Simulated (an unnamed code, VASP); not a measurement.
**Al2Cu: VASP beside the unnamed code**

Contents of INCAR:

```
SYSTEM = Al2Cu
  ALGO = Fast
  EDIFF = 1E-6
  ENCUT = 520
  GGA = PE
  ISIF = 2
  ISMEAR = 0
  LASPH = .True.
  LCHARG = .False.
  LREAL = .False.
  LWAVE = .False.
  NBANDS = 26
  NELM = 100
  PREC = Accurate
  SIGMA = 0.15
```

The input KPOINTS:

```
k-points
0
Gamma
  10 10 10
  0 0 0
```

The input POSCAR:

```
Al2Cu
1.0
   -2.9959000000      2.9959000000      2.4901000000
    2.9959000000     -2.9959000000      2.4901000000
    2.9959000000      2.9959000000     -2.4901000000
Al Cu
4 2
Direct
    0.1587211657      0.6587211657      0.8174423314
    0.6587211657      0.8412788343      0.5000000000
    0.8412788343      0.3412788343      0.1825576686
    0.3412788343      0.1587211657      0.5000000000
    0.7500000000      0.7500000000      0.0000000000
    0.2500000000      0.2500000000      0.0000000000
```

Input for the unnamed code:

```yaml
crystal:
  lattice:
    - [-2.9959, 2.9959, 2.4901]
    - [2.9959, -2.9959, 2.4901]
    - [2.9959, 2.9959, -2.4901]
  atoms:
    - { symbol: Al, position: [0.1587211657, 0.6587211657, 0.8174423314] }
    - { symbol: Al, position: [0.6587211657, 0.8412788343, 0.5] }
    - { symbol: Al, position: [0.8412788343, 0.3412788343, 0.1825576686] }
    - { symbol: Al, position: [0.3412788343, 0.1587211657, 0.5] }
    - { symbol: Cu, position: [0.75, 0.75, 0.0] }
    - { symbol: Cu, position: [0.25, 0.25, 0.0] }
basis:
  ecutwfc: 520.0
kpoints:
  mp_grid: { grid: [10, 10, 10] }
hamiltonian:
  xc: pbe
  pseudopotentials: { kind: paw, paw: { folder: soft_1 } }
scf:
  occupations: { method: gaussian, width: 0.15 }
output:
  forces: true
  stress: true
  eigenvalues: true
```

Alike in both runs: task single point; functional PBE; k mesh 10 × 10 × 10; occupations gaussian, width 0.15 eV; no spin polarisation.

|  | VASP | unnamed code |
| --- | --- | --- |
| version | VASP 6.6.1 | unnamed code |
| potentials or method | VASP PAW PBE potentials, release 64 (Al, Cu) | scalar-relativistic, plane waves, PAW |
| plane-wave cutoff (eV) | 520 | 520 |
| valence electrons in the cell | 34 | 50 |

|  | VASP | unnamed code | unnamed code less VASP |
| --- | --- | --- | --- |
| gap on the k mesh at the Fermi level (eV) | none | none | - |
| pressure (GPa) | 0.3 | 0.1 | -0.11 |
| traceless stress, the component that is largest in VASP (GPa) | -2.35 | -2.40 | -0.059 |
| rms of the force components (eV/Å) | 0.033 | 0.035 | +0.0016 |

Atom by atom the forces differ by 0.002 eV/Å (rms over components). A gap of «none» marks a metal or a gap that the smearing closes. VASP's potentials hold 34 valence electrons a cell and the unnamed code's 50, so a difference there can come from the potentials and not from the codes.

How long it took:

|  | VASP | unnamed code |
| --- | --- | --- |
| wall time | not given | 3.7 s |
| run on | 1 core | 4 threads |
| processor | AMD EPYC 7R13 (Zen 3) | Intel Xeon 6975P-C (Granite Rapids) |
| launch command | `mpirun -np 1 vasp_std > vasp.out` | `dft run input.yaml --threads 4 --pin off --max-ram 8192MiB --backend cpu --events-out ev --progress --plain --runs-dir out` |

Each run was timed once on a shared host, so it is rough. A time includes anything else that the run computed. The unnamed code was a development build.
